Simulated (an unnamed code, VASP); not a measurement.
**One calculation of In2TeH2, two programs**

```
In Te H
1.0
     1.65463   -8.85665    0.00000
     1.65463    8.85665    0.00000
     0.00000    0.00000    3.28137
In Te H
2 1 2
Direct
  0.34611 0.65389 0.50000
  0.65389 0.34611 0.50000
  0.00000 0.00000 0.00000
  0.18426 0.81574 0.00000
  0.81574 0.18426 0.00000
```

Change from the starting cell: species swapped into the Lu2InNi2 type (Cmmm, No. 65).

Alike in both runs: functional PBE; k mesh 6 × 6 × 6; occupations gaussian, width 0.1 eV; no spin polarisation.

The unnamed code relaxed the structure, and its values are those at the end. VASP's run is a single point on that final structure, the one shown.

|  | VASP | unnamed code |
| --- | --- | --- |
| version | VASP 6.6.1 | unnamed code |
| potentials or method | VASP PAW PBE potentials, release 64 (In_d, Te, H) | scalar-relativistic, plane waves, PAW |
| plane-wave cutoff (eV) | 520 | 420 |
| valence electrons in the cell | 34 | 44 |

|  | VASP | unnamed code | unnamed code less VASP |
| --- | --- | --- | --- |
| gap on the k mesh at the Fermi level (eV) | none | none | - |
| pressure (GPa) | 0.1 | 0.1 | +0.06 |
| rms of the force components (eV/Å) | 0.011 | 0.011 | +0.0001 |

A gap of «none» marks a metal or a gap that the smearing closes. VASP's potentials hold 34 valence electrons a cell and the unnamed code's 44, so a difference there can come from the potentials and not from the codes.

Spin-orbit coupling is off throughout.

Cost of the runs:

- unnamed code: 40 s of wall time on 1 thread of an Arm Neoverse V2, started by `dft run input.yaml --threads 1 --pin off --max-ram 2560MiB --backend cpu --events-out ev --progress --plain --runs-dir out`.

Each time is that of a single run on a shared host, so it is rough. The unnamed code's time covers its whole relaxation, of 6 steps. The unnamed code was a development build. These times show the scale of the cost.
